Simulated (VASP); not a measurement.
# Ni2N (P4_2/mnm) in VASP: a series of runs

Ni2N is run at these levels: PBE; tasks: single point.

All numbers are computed with VASP 6.6.1; they aren't measurements. Logs are shortened: lines on timing, memory, paths and dates and some standing lists are left out, and cuts for length are marked.

### 1 The cell of the first run

It takes space group P4_2/mnm (No. 136, tetragonal). The conventional cell has a = 4.560 Å, b = 4.560 Å, c = 2.837 Å, α = 90.00°, β = 90.00°, γ = 90.00°. Ni (site symmetry m2m) has 3 N at 1.90 to 1.94 Å within 2.5 Å. N (site symmetry mmm) has 6 Ni at 1.90 to 1.94 Å within 2.5 Å.

### 2 Single point, PBE

INCAR reads:

```
SYSTEM = Ni2N
  PREC = Accurate
  ENCUT = 520
  EDIFF = 1E-6
  ISMEAR = 0
  SIGMA = 0.1
  LREAL = .False.
  LASPH = .True.
  NELM = 80
  ALGO = Normal
  ISIF = 2
  LWAVE = .False.
  LCHARG = .False.
  GGA = PE
  NBANDS = 34
```

KPOINTS reads:

```
Automatic mesh
0
Gamma
  8 8 14
  0 0 0
```

POSCAR reads:

```
Ni2N
1.0
    4.5596647206      0.0000000000      0.0000000000
    0.0000000000      4.5596647206      0.0000000000
    0.0000000000      0.0000000000      2.8373726986
Ni N
4 2
Direct
    0.2945825283      0.2945825283      0.0000000000
    0.2054174717      0.7945825283      0.5000000000
    0.7054174717      0.7054174717      0.0000000000
    0.7945825283      0.2054174717      0.5000000000
    0.0000000000      0.0000000000      0.0000000000
    0.5000000000      0.5000000000      0.5000000000
```

Potentials or basis: VASP PAW PBE potentials, release 64 (Ni, N).

Launch:

```console
cat potpaw_PBE.64/Ni/POTCAR potpaw_PBE.64/N/POTCAR > POTCAR
mpirun -np 1 vasp_std > vasp.out
```

OUTCAR:

```text
SYSTEM = Ni2N
   PREC = Accurate
   ENCUT = 520
   EDIFF = 1E-6
   ISMEAR = 0
   LREAL = .False.
   LASPH = .True.
   NELM = 80
   ISIF = 2
   GGA = PE

 ion  position               nearest neighbor table
   1  0.295  0.295  0.000-   5 1.90   6 1.94   6 1.94   3 2.65   4 2.72   2 2.72   4 2.72   2 2.72
                             2 2.72   2 2.72   4 2.72   4 2.72
   2  0.205  0.795  0.500-   6 1.90   5 1.94   5 1.94   4 2.65   1 2.72   1 2.72   3 2.72   3 2.72
                             1 2.72   1 2.72   3 2.72   3 2.72
   3  0.705  0.705  0.000-   5 1.90   6 1.94   6 1.94   1 2.65   4 2.72   2 2.72   4 2.72   2 2.72
                             4 2.72   4 2.72   2 2.72   2 2.72
   4  0.795  0.205  0.500-   6 1.90   5 1.94   5 1.94   2 2.65   3 2.72   1 2.72   3 2.72   1 2.72
                             3 2.72   3 2.72   1 2.72   1 2.72
   5  0.000  0.000  0.000-   1 1.90   3 1.90   2 1.94   4 1.94   2 1.94   4 1.94
   6  0.500  0.500  0.500-   2 1.90   4 1.90   3 1.94   1 1.94   1 1.94   3 1.94

  LATTYP: Found a simple tetragonal cell.
 ALAT       =     4.5596647206
 C/A-ratio  =     0.6222766086

  Lattice vectors:

 A1 = (   4.5596647206,   0.0000000000,   0.0000000000)
 A2 = (   0.0000000000,   4.5596647206,   0.0000000000)
 A3 = (   0.0000000000,   0.0000000000,   2.8373726986)

Analysis of symmetry for initial positions (statically):
=====================================================================
 Subroutine PRICEL returns:
 Original cell was already a primitive cell.

 Routine SETGRP: Setting up the symmetry group for a
 simple tetragonal supercell.

 Subroutine GETGRP returns: Found 16 space group operations
 (whereof  8 operations were pure point group operations)
 out of a pool of 16 trial point group operations.

The static configuration has the point symmetry D_2h.
 The point group associated with its full space group is D_4h.

Analysis of symmetry for dynamics (positions and initial velocities):
=====================================================================
 Subroutine PRICEL returns:
 Original cell was already a primitive cell.

 Routine SETGRP: Setting up the symmetry group for a
 simple tetragonal supercell.

 Subroutine GETGRP returns: Found 16 space group operations
 (whereof  8 operations were pure point group operations)
 out of a pool of 16 trial point group operations.

The dynamic configuration has the point symmetry D_2h.
 The point group associated with its full space group is D_4h.

 Subroutine INISYM returns: Found 16 space group operations
 (whereof  8 operations are pure point group operations),
 and found     1 'primitive' translations

----------------------------------------------------------------------------------------

                                     Primitive cell

  volume of cell :      58.9905

  direct lattice vectors                    reciprocal lattice vectors
     4.559664721  0.000000000  0.000000000     0.219314371  0.000000000  0.000000000
     0.000000000  4.559664721  0.000000000     0.000000000  0.219314371  0.000000000
     0.000000000  0.000000000  2.837372699     0.000000000  0.000000000  0.352438719

  length of vectors
     4.559664721  4.559664721  2.837372699     0.219314371  0.219314371  0.352438719

  position of ions in fractional coordinates (direct lattice)
     0.294582528  0.294582528  0.000000000
     0.205417472  0.794582528  0.500000000
     0.705417472  0.705417472  0.000000000
     0.794582528  0.205417472  0.500000000
     0.000000000  0.000000000  0.000000000
     0.500000000  0.500000000  0.500000000

  ion indices of the primitive-cell ions
   primitive index   ion index
                 1           1
                 2           2
                 3           3
                 4           4
                 5           5
                 6           6

----------------------------------------------------------------------------------------

 KPOINTS: Automatic mesh

Automatic generation of k-mesh.
 Grid dimensions read from file:
 generate k-points for:    8    8   14

 Generating k-lattice:

  Cartesian coordinates                     Fractional coordinates (reciprocal lattice)
     0.027414296  0.000000000  0.000000000     0.125000000  0.000000000  0.000000000
     0.000000000  0.027414296  0.000000000     0.000000000  0.125000000  0.000000000
     0.000000000  0.000000000  0.025174194     0.000000000  0.000000000  0.071428571

  Length of vectors
     0.027414296  0.027414296  0.025174194

  Shift w.r.t. Gamma in fractional coordinates (k-lattice)
     0.000000000  0.000000000  0.000000000

 Subroutine IBZKPT returns following result:
 ===========================================

 Found    120 irreducible k-points:

 Following reciprocal coordinates:
            Coordinates               Weight
  0.000000  0.000000  0.000000      1.000000
  0.125000  0.000000  0.000000      4.000000
  0.250000  0.000000  0.000000      4.000000
  0.375000  0.000000  0.000000      4.000000
  0.500000  0.000000  0.000000      2.000000
  0.125000  0.125000  0.000000      4.000000
[... 16 lines left out ...]
  0.375000  0.125000  0.071429     16.000000
  0.500000  0.125000  0.071429      8.000000
 [... further k-points ...]
   k-points           NKPTS =    120   k-points in BZ     NKDIM =    120   number of bands    NBANDS=     34
   number of dos      NEDOS =    301   number of ions     NIONS =      6
   total plane-waves  NPLWV =  31104
   dimension x,y,z NGX =    36 NGY =   36 NGZ =   24
   dimension x,y,z NGXF=    72 NGYF=   72 NGZF=   48
   ions per type =               4   2
   NGX,Y,Z   is equivalent  to a cutoff of  13.13, 13.13, 14.06 a.u.
   NGXF,Y,Z  is equivalent  to a cutoff of  26.25, 26.25, 28.12 a.u.
 SYSTEM =  Ni2N
   PREC   = accura    normal or accurate (medium, high low for compatibility)
   ISTART =      0    job   : 0-new  1-cont  2-samecut
   ICHARG =      2    charge: 1-file 2-atom 10-const
   ISPIN  =      1    spin polarized calculation?
   LNONCOLLINEAR =      F non collinear calculations
   LSORBIT =      F    spin-orbit coupling
   LASPH  =      T    aspherical Exc in radial PAW
   ENCUT  =  520.0 eV  38.22 Ry    6.18 a.u.   8.48  8.48  5.28*2*pi/ulx,y,z
   NELM   =     80;   NELMIN=  2; NELMDL= -5     # of ELM steps
   EDIFF  = 0.1E-05   stopping-criterion for ELM
   LREAL  =      F    real-space projection
   EDIFFG = 0.1E-04   stopping-criterion for IOM
   NSW    =      0    number of steps for IOM
   IBRION =     -1    ionic relax: 0-MD 1-quasi-New 2-CG
   NFREE  =      0    steps in history (QN), initial steepest desc. (CG)
   ISIF   =      2    stress and relaxation
   ISYM   =      2    0-nonsym 1-usesym 2-fastsym
   POTIM  = 0.5000    time-step for ionic-motion
   TEBEG  =    0.0;   TEEND  =   0.0 temperature during run
   PSTRESS=    0.0 pullay stress
   NELECT =      50.0000    total number of electrons
   NUPDOWN=      -1.0000    fix difference up-down
   EMIN   =  10.00;   EMAX   =-10.00  energy-range for DOS
   EFERMI =   0.00;   METHOD = LEGACY
   ISMEAR =     0;   SIGMA  =   0.10  broadening in eV -4-tet -1-fermi 0-gaus
   EFERMI_NEDOS =   21; number of points for ismear=-14 and -15
   IALGO  =     38    algorithm
   IMIX   =      4    mixing-type and parameters
     AMIX     =   0.40;   BMIX     =  1.00
     AMIX_MAG =   1.60;   BMIX_MAG =  1.00
  volume/ion in A,a.u.               =       9.83        66.35
  Fermi-wavevector in a.u.,A,eV,Ry     =   1.549307  2.927765 32.658766  2.400352
  Thomas-Fermi vector in A             =   2.654133
   LORBIT       =      0    0 simple, 1 ext, 2 COOP (PROOUT), +10 PAW based schemes
   GGA     = PE    functional components
   LHFCALC =     F    Hartree Fock is set to
   AEXX    =    0.0000 exact exchange contribution
   IVDW    =     0    specifies the selected vdW correction
   LEPSILON=     F    determine dielectric tensor
   LRPA    =     F    only Hartree local field effects (RPA)
 non-spin polarized calculation
 Gauss-broadening in eV      SIGMA  =   0.10
  energy-cutoff  :      520.00
  volume of cell :       58.99
 maximum number of plane-waves:      1614
 NGX is ok and might be reduce to    36
   NGX = 17   NGY = 17   NGZ = 11

 number of electron      49.9999997 magnetization

 Free energy of the ion-electron system (eV)
  ---------------------------------------------------
  ext. energy  EPLUGINS =         0.00000000
  ---------------------------------------------------
  free energy    TOTEN  =       -37.16966639 eV

  energy without entropy =      -37.13190383  energy(sigma->0) =      -37.15078511

 E-fermi :   9.0802     XC(G=0): -12.7875

 val. band max:        9.0794427292   @ k =   0.5000   0.2500   0.3571
 cond. band min:       9.0842175956   @ k =   0.3750   0.1250   0.1429
 fundamental gap:      0.0047748664
 Fermi energy:         9.0801502624

 k-point     1 :       0.0000    0.0000    0.0000
  band No.  band energies     occupation
      1      -8.5693      2.00000
      2      -7.1873      2.00000
      3       1.1731      2.00000
      4       1.1731      2.00000
      5       2.5780      2.00000
      6       3.0307      2.00000
[... 26 lines left out ...]
     33      17.6901      0.00000
     34      19.1390      0.00000

 k-point     2 :       0.1250    0.0000    0.0000
  band No.  band energies     occupation
      1      -8.5201      2.00000
      2      -7.2431      2.00000
      3       1.1991      2.00000
      4       1.2389      2.00000
      5       2.6276      2.00000
      6       2.8337      2.00000
[... 26 lines left out ...]
     33      17.6410      0.00000
     34      19.5371      0.00000

 k-point     3 :       0.2500    0.0000    0.0000
  band No.  band energies     occupation
      1      -8.3783      2.00000
      2      -7.4008      2.00000
      3       1.2847      2.00000
      4       1.4277      2.00000
      5       2.4485      2.00000
      6       2.7584      2.00000
[... 26 lines left out ...]
     33      17.3868      0.00000
     34      18.4028      0.00000

 k-point     4 :       0.3750    0.0000    0.0000
  band No.  band energies     occupation
      1      -8.1621      2.00000
      2      -7.6330      2.00000
      3       1.4457      2.00000
      4       1.7038      2.00000
      5       2.0695      2.00000
      6       2.4536      2.00000
[... 26 lines left out ...]
     33      17.2451      0.00000
     34      17.5593      0.00000

 k-point     5 :       0.5000    0.0000    0.0000
  band No.  band energies     occupation
      1      -7.9010      2.00000
      2      -7.9010      2.00000
      3       1.6849      2.00000
      4       1.6849      2.00000
      5       2.1055      2.00000
      6       2.1055      2.00000
[... 621 lines left out ...]
 k-point    22 :       0.2500    0.1250    0.0714
  band No.  band energies     occupation
      1      -8.2923      2.00000
      2      -7.4078      2.00000
      3       1.2146      2.00000
      4       1.6496      2.00000
      5       2.1710      2.00000
      6       2.7710      2.00000
[... 26 lines left out ...]
     33      17.5747      0.00000
     34      19.0580      0.00000

 k-point    23 :       0.3750    0.1250    0.0714
  band No.  band energies     occupation
      1      -8.0930      2.00000
      2      -7.6136      2.00000
      3       1.3183      2.00000
      4       1.8044      2.00000
      5       1.9577      2.00000
      6       2.5780      2.00000
[... 26 lines left out ...]
     33      17.5665      0.00000
     34      18.1955      0.00000

 k-point    24 :       0.5000    0.1250    0.0714
  band No.  band energies     occupation
      1      -7.8547      2.00000
      2      -7.8547      2.00000
      3       1.5227      2.00000
      4       1.5227      2.00000
      5       2.2658      2.00000
      6       2.2658      2.00000
[... 26 lines left out ...]
     33      17.7169      0.00000
     34      17.7169      0.00000

 [... further k-points ...]
[... 5 lines left out ...]
  --------------------------------------------------------------------------------------
  -------------------------------------------------------------------------------------
  Total        0.1403444      0.1403444      0.1995160      0.0000000      0.0000000      0.0000000
  in kB        3.8117422      3.8117422      5.4188383      0.0000000      0.0000000      0.0000000
  external PRESSURE =       4.3474409 kB  Pullay stress =       0.0000000 kB

 VOLUME and BASIS-vectors are now :
 -----------------------------------------------------------------------------
  energy-cutoff  :      520.00
  volume of cell :       58.99
      direct lattice vectors                 reciprocal lattice vectors
     4.559664721  0.000000000  0.000000000     0.219314371  0.000000000  0.000000000
     0.000000000  4.559664721  0.000000000     0.000000000  0.219314371  0.000000000
     0.000000000  0.000000000  2.837372699     0.000000000  0.000000000  0.352438719

 POSITION                                       TOTAL-FORCE (eV/Angst)
 -----------------------------------------------------------------------------------
      1.34320      1.34320      0.00000         0.002308      0.002308      0.000000
      0.93663      3.62303      1.41869        -0.002308      0.002308      0.000000
      3.21647      3.21647      0.00000        -0.002308     -0.002308     -0.000000
      3.62303      0.93663      1.41869         0.002308     -0.002308      0.000000
      0.00000      0.00000      0.00000         0.000000     -0.000000      0.000000
      2.27983      2.27983      1.41869         0.000000     -0.000000      0.000000
 -----------------------------------------------------------------------------------
    total drift:                                0.000000     -0.000000      0.000000

  FREE ENERGIE OF THE ION-ELECTRON SYSTEM (eV)
  ---------------------------------------------------
  free  energy   TOTEN  =       -37.1696663921 eV

  energy  without entropy=      -37.1319038274  energy(sigma->0) =      -37.15078511
```

It took 2.6 min on 1 thread of Intel Xeon Platinum 8488C (Sapphire Rapids), shared host; peak memory 0.3 GiB.

Results:

```yaml
Free_energy: -37.1697 eV
Pressure: 0.4 GPa
Largest_force: 0.003 eV/Å
Band_gap_on_the_k_mesh: zero (band 25 reaches 9.82 eV, above the bottom of band 26 at 8.87 eV)
```

Forces in eV/Å, atoms in the order of the input:
```
Ni   0.002  0.002  0.000
Ni  -0.002  0.002  0.000
Ni  -0.002 -0.002  0.000
Ni   0.002 -0.002  0.000
N    0.000  0.000  0.000
N    0.000  0.000  0.000
```

Levels at points of the mesh, in eV from the Fermi level:
| k point | band 22 | band 23 | band 24 | band 25 | band 26 | band 27 | band 28 | band 29 |
| --- | --- | --- | --- | --- | --- | --- | --- | --- |
| (0.00, 0.00, 0.00) | -0.93 | -0.53 | -0.53 | -0.33 | -0.04 | -0.04 | -0.03 | 1.53 |
| (0.50, 0.00, 0.00) | -1.37 | -1.24 | -1.24 | -0.10 | -0.10 | 1.06 | 1.06 | 3.11 |
| (0.50, 0.50, 0.00) | -1.59 | -1.54 | -1.54 | 0.69 | 0.69 | 1.24 | 1.24 | 4.08 |
| (0.00, 0.00, 0.50) | -1.29 | -0.71 | -0.71 | 0.02 | 0.02 | 0.11 | 0.11 | 4.96 |
| (0.50, 0.00, 0.50) | -1.31 | -0.90 | -0.90 | -0.13 | -0.13 | 0.57 | 0.57 | 3.60 |
| (0.50, 0.50, 0.50) | -1.29 | -0.99 | -0.99 | -0.08 | -0.08 | 0.40 | 0.40 | 4.90 |

Caveat: the run has no spin polarisation.

### 3 Single point, PBE, collinear spin, ferromagnetic start

This run uses another cell than the first one, of 9.39 Å³/atom, 0.955 times its volume.

INCAR reads:

```
SYSTEM = Ni2N
ALGO = Normal ; EDIFF = 1E-6
ENCUT = 520 ; GGA = PE
ISIF = 2 ; ISMEAR = 0
ISPIN = 2 ; LASPH = .TRUE.
LCHARG = .FALSE. ; LMAXMIX = 4
LORBIT = 11 ; LREAL = .FALSE.
LWAVE = .FALSE. ; MAGMOM = 2 2 2 2 0 0
NBANDS = 38 ; NELM = 150
PREC = Accurate ; SIGMA = 0.1
```

KPOINTS reads:

```
k-points
0
G
  4 4 6
  0 0 0
```

POSCAR reads:

```
Ni2N
1.0
    4.4393262988      0.0000000000      0.0000000000
    0.0000000000      4.4393262988      0.0000000000
    0.0000000000      0.0000000000      2.8593745142
Ni N
4 2
Direct
    0.3060000000      0.3060000000      0.0000000000
    0.1940000000      0.8060000000      0.5000000000
    0.6940000000      0.6940000000      0.0000000000
    0.8060000000      0.1940000000      0.5000000000
    0.0000000000      0.0000000000      0.0000000000
    0.5000000000      0.5000000000      0.5000000000
```

Potentials or basis: VASP PAW PBE potentials, release 64 (Ni, N).

Launch:

```console
cat potpaw_PBE.64/Ni/POTCAR potpaw_PBE.64/N/POTCAR > POTCAR
mpirun -np 1 vasp_std > vasp.out
```

Run time: 94 s. Hardware: 1 thread of Intel Xeon Platinum 8488C (Sapphire Rapids), shared host; peak memory 0.23 GiB.

Results (log left out):

```
Free energy                                           : -36.9947 eV
Pressure                                              : 13.8 GPa
Largest force                                         : 0.561 eV/Å
Band gap on the k mesh                                : zero (filled and empty bands overlap)
Net moment                                            : -0.01 μB per cell
Valence electrons inside the program's atomic spheres : Ni 9.52; N 3.71
```

Forces in eV/Å, atoms in the order of the input:
```
Ni  -0.397 -0.397  0.000
Ni   0.397 -0.397  0.000
Ni   0.397  0.397  0.000
Ni  -0.397  0.397  0.000
N    0.000  0.000  0.000
N    0.000  0.000  0.000
```

Stress tensor (GPa, compression positive):
```
12.34  0.00  0.00
 0.00 12.34  0.00
 0.00  0.00 16.75
```

Levels at points of the mesh, in eV from the Fermi level:
Spin up:
```csv
k point,band 21,band 22,band 23,band 24,band 25,band 26,band 27,band 28,band 29,band 30
"(0.00, 0.00, 0.00)",-1.47,-1.15,-0.23,-0.23,-0.19,0.03,0.03,0.25,1.53,2.47
"(0.50, 0.00, 0.00)",-1.52,-1.52,-1.21,-1.21,0.01,0.01,1.21,1.21,3.08,3.08
"(0.50, 0.50, 0.00)",-1.85,-1.85,-1.79,-1.79,0.97,0.97,1.36,1.36,4.24,4.24
"(0.00, 0.00, 0.50)",-1.43,-1.43,-0.76,-0.76,-0.19,-0.19,-0.10,-0.10,5.11,5.11
"(0.50, 0.00, 0.50)",-1.57,-1.57,-1.05,-1.05,-0.28,-0.28,0.38,0.38,3.72,3.72
"(0.50, 0.50, 0.50)",-1.63,-1.63,-1.10,-1.10,-0.22,-0.22,0.37,0.37,4.93,4.93
```
Spin down:
| k point | band 23 | band 24 | band 25 | band 26 | band 27 | band 28 |
| --- | --- | --- | --- | --- | --- | --- |
| (0.00, 0.00, 0.00) | -0.23 | -0.23 | -0.20 | 0.02 | 0.02 | 0.25 |
| (0.50, 0.00, 0.00) | -1.22 | -1.22 | 0.01 | 0.01 | 1.21 | 1.21 |
| (0.50, 0.50, 0.00) | -1.79 | -1.79 | 0.97 | 0.97 | 1.36 | 1.36 |
| (0.00, 0.00, 0.50) | -0.76 | -0.76 | -0.19 | -0.19 | -0.10 | -0.10 |
| (0.50, 0.00, 0.50) | -1.05 | -1.05 | -0.28 | -0.28 | 0.38 | 0.38 |
| (0.50, 0.50, 0.50) | -1.11 | -1.11 | -0.23 | -0.23 | 0.36 | 0.36 |

Caveat: the k points lie up to 0.37 Å⁻¹ apart; the starting moments collapsed, and a magnetic state may lie lower. With open d or f shells a metallic result of PBE can be an artefact of self-interaction; +U or a hybrid may open a gap.
